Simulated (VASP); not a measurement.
# GdHO2 (P2_1/m) in VASP: single point with PBEsol+U

Aim: the single point of GdHO2 with PBEsol+U.

Everything below comes from runs of VASP 6.6.1. Logs are shortened: lines on timing, memory, paths and dates and some standing lists are left out, and cuts for length are marked.

## (1) The cell of the first run

The structure is monoclinic, space group P2_1/m (No. 11). Conventional cell: a = 4.359 Å, b = 3.721 Å, c = 6.102 Å, α = 90.00°, β = 108.77°, γ = 90.00°. Gd (site symmetry m) has 9 O at 2.31 to 3.90 Å and 7 H at 2.93 to 3.55 Å and 8 Gd at 3.60 to 4.04 Å within 4.1 Å. Within 1.3 Å of H (site symmetry m) lie 1 O at 0.97 Å. O (site symmetry m) has 4 Gd at 2.31 to 2.35 Å and 4 H at 2.87 to 3.30 Å and 8 O at 2.88 to 3.21 Å within 3.3 Å. Within 1.3 Å of O (site symmetry m) lie 1 H at 0.97 Å.

## (2) Single point, PBEsol+U, collinear spin, ferromagnetic start

Input file INCAR:

```
  PREC = Accurate
  ENCUT = 600
  EDIFF = 1E-6
  ISMEAR = 0
  SIGMA = 0.1
  LREAL = F
  LASPH = T
  NELM = 200
  ALGO = Normal
  ISIF = 2
  LWAVE = F
  LCHARG = F
  ISPIN = 2
  MAGMOM = 7 7 0 0 0 0 0 0
  LORBIT = 11
  LMAXMIX = 6
  LDAU = T
  LDAUTYPE = 2
  LDAUL = 3 -1 -1
  LDAUU = 6 0 0
  LDAUJ = 0 0 0
  LDAUPRINT = 1
  GGA = PS
  NBANDS = 45
  GGA_COMPAT = F
```

Input file KPOINTS:

```
regular mesh
0
Gamma
  4 6 4
```

Input file POSCAR:

```
GdHO2
1.0
    4.3594150400      0.0000000000      0.0000000000
    0.0000000000      3.7213073400      0.0000000000
   -1.9630967500      0.0000000000      5.7775625500
Gd H O
2 2 4
Direct
    0.3331462000      0.7500000000      0.1904203600
    0.6668538000      0.2500000000      0.8095796400
    0.9823311300      0.7500000000      0.5781295600
    0.0176688700      0.2500000000      0.4218704400
    0.7648348100      0.7500000000      0.0481026900
    0.2351651900      0.2500000000      0.9518973100
    0.7537300500      0.7500000000      0.5616116800
    0.2462699500      0.2500000000      0.4383883200
```

Potentials or basis: VASP PAW PBE potentials, release 64 (Gd, H, O).

On the command line:

```sh
$ cat potpaw_PBE.64/Gd/POTCAR potpaw_PBE.64/H/POTCAR potpaw_PBE.64/O/POTCAR > POTCAR
$ mpirun -np 1 vasp_std > vasp.out
```

OUTCAR:

```text
PREC = Accurate
   ENCUT = 600
   EDIFF = 1E-6
   ISMEAR = 0
   LREAL = F
   LASPH = T
   NELM = 200
   ISIF = 2
   ISPIN = 2
   LORBIT = 11
   GGA = PS

 ion  position               nearest neighbor table
   1  0.333  0.750  0.190-   5 2.31   6 2.32   6 2.32   5 2.35   7 2.41   8 2.50   8 2.50
   2  0.667  0.250  0.810-   6 2.31   5 2.32   5 2.32   6 2.35   8 2.41   7 2.50   7 2.50
   3  0.982  0.750  0.578-   7 0.97
   4  0.018  0.250  0.422-   8 0.97
   5  0.765  0.750  0.048-   1 2.31   2 2.32   2 2.32   1 2.35
   6  0.235  0.250  0.952-   2 2.31   1 2.32   1 2.32   2 2.35
   7  0.754  0.750  0.562-   3 0.97   1 2.41   2 2.50   2 2.50
   8  0.246  0.250  0.438-   4 0.97   2 2.41   1 2.50   1 2.50

  LATTYP: Found a simple monoclinic cell.
 ALAT       =     4.3594150400
 B/A-ratio  =     0.8536253846
 C/A-ratio  =     1.3997210696
 COS(beta)  =    -0.3217155004

  Lattice vectors:

 A1 = (   4.3594150400,   0.0000000000,   0.0000000000)
 A2 = (   0.0000000000,   3.7213073400,   0.0000000000)
 A3 = (  -1.9630967500,   0.0000000000,   5.7775625500)

Analysis of symmetry for initial positions (statically):
=====================================================================
 Subroutine PRICEL returns:
 Original cell was already a primitive cell.

 Routine SETGRP: Setting up the symmetry group for a
 simple monoclinic supercell.

 Subroutine GETGRP returns: Found  4 space group operations
 (whereof  2 operations were pure point group operations)
 out of a pool of  4 trial point group operations.

The static configuration has the point symmetry S_2 .
 The point group associated with its full space group is C_2h.

Analysis of symmetry for dynamics (positions and initial velocities):
=====================================================================
 Subroutine PRICEL returns:
 Original cell was already a primitive cell.

 Routine SETGRP: Setting up the symmetry group for a
 simple monoclinic supercell.

 Subroutine GETGRP returns: Found  4 space group operations
 (whereof  2 operations were pure point group operations)
 out of a pool of  4 trial point group operations.

The dynamic configuration has the point symmetry S_2 .
 The point group associated with its full space group is C_2h.

Analysis of structural, dynamic, and magnetic symmetry:
[... 248 lines left out ...]

 number of electron      61.9999998 magnetization      14.0000008

 Free energy of the ion-electron system (eV)
  ---------------------------------------------------
  ext. energy  EPLUGINS =         0.00000000
  ---------------------------------------------------
  free energy    TOTEN  =       -71.96151158 eV

  energy without entropy =      -71.96151158  energy(sigma->0) =      -71.96151158

 E-fermi :   1.7290     XC(G=0): -10.7575

 val. band max:        1.2814770923   @ k =   0.0000   0.0000   0.5000
 cond. band min:       4.9219760539   @ k =   0.0000   0.0000   0.0000
 fundamental gap:      3.6404989617
 Fermi energy:         1.7289715124

 spin component 1

 k-point     1 :       0.0000    0.0000    0.0000
  band No.  band energies     occupation
      1     -41.1740      1.00000
      2     -41.1139      1.00000
      3     -19.5053      1.00000
      4     -18.7279      1.00000
      5     -18.6029      1.00000
      6     -18.5753      1.00000
[... 2201 lines left out ...]
     42       8.5735      0.00000
     43       9.0292      0.00000

 [... further k-points ...]

 [bands above 43 left out]

------------------------ aborting loop because EDIFF is reached ----------------------------------------

  FORCE on cell =-STRESS in cart. coord.  units (eV):
  Direction    XX          YY          ZZ          XY          YZ          ZX
  --------------------------------------------------------------------------------------
  -------------------------------------------------------------------------------------
  Total       -1.0275137     -1.9003411     -1.9039011      0.0000000      0.0000000      0.0322311
  in kB      -17.5642567    -32.4843168    -32.5451703      0.0000000      0.0000000      0.5509558
  external PRESSURE =     -27.5312479 kB  Pullay stress =       0.0000000 kB

 VOLUME and BASIS-vectors are now :
 -----------------------------------------------------------------------------
  energy-cutoff  :      600.00
  volume of cell :       93.73
      direct lattice vectors                 reciprocal lattice vectors
     4.359415040  0.000000000  0.000000000     0.229388574  0.000000000  0.077941513
     0.000000000  3.721307340  0.000000000     0.000000000  0.268722766  0.000000000
    -1.963096750  0.000000000  5.777562550     0.000000000  0.000000000  0.173083371

 POSITION                                       TOTAL-FORCE (eV/Angst)
 -----------------------------------------------------------------------------------
      1.07851      2.79098      1.10017         0.005746     -0.000000     -0.074759
      1.31781      0.93033      4.67740        -0.005746      0.000000      0.074759
      3.14746      2.79098      3.34018         0.424144      0.000000      0.014151
     -0.75115      0.93033      2.43738        -0.424144      0.000000     -0.014151
      3.23980      2.79098      0.27792        -0.002847      0.000000     -0.077659
     -0.84348      0.93033      5.49965         0.002847      0.000000      0.077659
      2.18332      2.79098      3.24475        -0.547877      0.000000     -0.037745
      0.21299      0.93033      2.53282         0.547877      0.000000      0.037745
 -----------------------------------------------------------------------------------
    total drift:                                0.000000      0.000000     -0.000000

  FREE ENERGIE OF THE ION-ELECTRON SYSTEM (eV)
  ---------------------------------------------------
  free  energy   TOTEN  =       -71.9615115830 eV

  energy  without entropy=      -71.9615115830  energy(sigma->0) =      -71.96151158

 total charge

# of ion       s       p       d       f       tot
--------------------------------------------------
    1        2.025   5.647   0.463   7.002  15.137
    2        2.025   5.647   0.463   7.002  15.137
    3        0.618   0.130   0.000   0.000   0.748
    4        0.618   0.130   0.000   0.000   0.748
    5        1.550   3.461   0.000   0.000   5.011
    6        1.550   3.461   0.000   0.000   5.011
    7        1.549   3.559   0.000   0.000   5.107
    8        1.549   3.559   0.000   0.000   5.107
--------------------------------------------------
tot         11.485  25.594   0.926  14.003  52.009

 magnetization (x)

# of ion       s       p       d       f       tot
--------------------------------------------------
    1       -0.006  -0.079   0.037   6.899   6.851
    2       -0.006  -0.079   0.037   6.899   6.851
    3        0.000  -0.000   0.000   0.000   0.000
    4        0.000  -0.000   0.000   0.000   0.000
    5       -0.003  -0.033   0.000   0.000  -0.036
    6       -0.003  -0.033   0.000   0.000  -0.036
    7       -0.002  -0.014   0.000   0.000  -0.016
    8       -0.002  -0.014   0.000   0.000  -0.016
--------------------------------------------------
tot         -0.020  -0.251   0.074  13.797  13.600
```

OSZICAR:

```text
N       E                     dE             d eps       ncg     rms          rms(c)
DAV:   1     0.631100909357E+03    0.63110E+03   -0.25304E+04 11212   0.786E+03
DAV:   2     0.108320108257E+03   -0.52278E+03   -0.43903E+03 11743   0.840E+02
DAV:   3    -0.474514283375E+02   -0.15577E+03   -0.14717E+03 11456   0.302E+02
[... 21 lines left out ...]
DAV:  25    -0.719616613154E+02    0.69361E-03   -0.13961E-03 12752   0.646E-01    0.138E+00
DAV:  26    -0.719614542433E+02    0.20707E-03   -0.13537E-03 13664   0.537E-01    0.396E-01
DAV:  27    -0.719615080804E+02   -0.53837E-04   -0.59325E-04 12768   0.796E-02    0.188E-01
DAV:  28    -0.719615118978E+02   -0.38174E-05   -0.23126E-05 12704   0.326E-02    0.222E-01
DAV:  29    -0.719615115830E+02    0.31475E-06   -0.45718E-07  5872   0.737E-03
   1 F= -.71961512E+02 E0= -.71961512E+02  d E =-.647357E-12  mag=    14.0000
```

stdout:

```text
POSCAR found type information on POSCAR GdH O
 POSCAR found :  3 types and       8 ions
 scaLAPACK will be used
 -----------------------------------------------------------------------------
|                                                                             |
|                                                                             |
|     You enforced a specific xc type in the INCAR file but a different       |
|     I HOPE YOU KNOW WHAT YOU ARE DOING!                                     |
|                                                                             |
 -----------------------------------------------------------------------------

 LDA part: xc-table for (Slater+PW92), standard interpolation
 POSCAR, INCAR and KPOINTS ok, starting setup
 FFT: planning ... GRIDC
 FFT: planning ... GRID_SOFT
 FFT: planning ... GRID
 WAVECAR not read
 entering main loop
```

It took 18 min on 1 thread of Intel Xeon 8259CL, shared host; peak memory 0.49 GiB.

Results:

| Quantity | Value |
| --- | --- |
| Free energy | -71.9615 eV |
| Pressure | -2.8 GPa |
| Largest force | 0.549 eV/Å |
| Band gap on the k mesh | 3.64 eV (least direct gap 3.71 eV) |
| Net moment | 14.00 μB per cell |
| Site moments | Gd +6.85; H +0.00; O -0.04, -0.02 (each value once) μB |
| Valence electrons inside the program's atomic spheres | Gd 15.14; H 0.75; O 5.01, 5.11 (each value once) |

Forces on the atoms (eV/Å):
```
Gd   0.006  0.000 -0.075
Gd  -0.006  0.000  0.075
H    0.424  0.000  0.014
H   -0.424  0.000 -0.014
O   -0.003  0.000 -0.078
O    0.003  0.000  0.078
O   -0.548  0.000 -0.038
O    0.548  0.000  0.038
```

Eigenvalues of the final occupation matrices:
```tsv
site	spin	trace	eigenvalues
site 1 f	1	6.96	0.99 0.99 0.99 0.99 0.99 0.99 1.00
site 1 f	2	0.05	0.00 0.01 0.01 0.01 0.01 0.01 0.02
site 2 f	1	6.96	0.99 0.99 0.99 0.99 0.99 0.99 1.00
site 2 f	2	0.05	0.00 0.01 0.01 0.01 0.01 0.01 0.02
```

Caveat: the PAW data sets were made with another functional, which shifts forces and pressure a little; spin-orbit coupling is left out, which moves the levels of the heavy elements. A k mesh can miss the band edges.
